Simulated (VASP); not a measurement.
**WS2 (r.bp): single point with PBEsol**

The system is WS2 (r.bp), a slab with vacuum.

```
CELL_PARAMETERS angstrom
3.17122 0.00000 0.00000
-1.58561 2.74635 0.00000
0.00000 0.00000 24.46000
ATOMIC_POSITIONS crystal
S 0.33333 0.66667 0.56385
S 0.33333 0.66667 0.69163
W 0.66667 0.33333 0.62775
```

| Property | Result |
| --- | --- |
| Program | VASP 6.6.1 |
| Task | single point |
| Functional | PBEsol |
| Potentials or basis | VASP PAW PBE potentials, release 64 (S, W_sv) |
| Cutoff | 400 eV |
| k mesh | 12 × 12 × 1 |
| Occupations | gaussian, width 0.04 eV |
| Spin | no spin polarisation |
| Dipole correction | yes |
| Further INCAR settings | ALGO = Normal; EDIFF = 1e-06; NBANDS = 20; NELMDL = -8 |

```
Largest force          : 0.087 eV/Å
Band gap on the k mesh : 1.84 eV, direct
```

Forces on the atoms (eV/Å):
```
S    0.000  0.000  0.087
S    0.000  0.000 -0.076
W    0.000  0.000 -0.011
```

Levels at points of the mesh, in eV from the valence-band top:
```tsv
k point	band 10	band 11	band 12	band 13	band 14	band 15	band 16	band 17
(0.00, 0.00, 0.00)	-2.11	-1.61	-1.61	-0.05	2.93	2.93	3.12	3.12
(0.50, 0.00, 0.00)	-3.43	-2.12	-1.24	-0.94	2.90	3.35	4.07	4.81
```

Wall time 3.2 min on 1 thread of AMD EPYC 7R43 64-Core Processor (Zen 3) (shared host), peak memory 0.25 GiB.

Caveat: the PAW data sets were made with another functional, which shifts forces and pressure a little; spin-orbit coupling is left out, which moves the levels of the heavy elements.
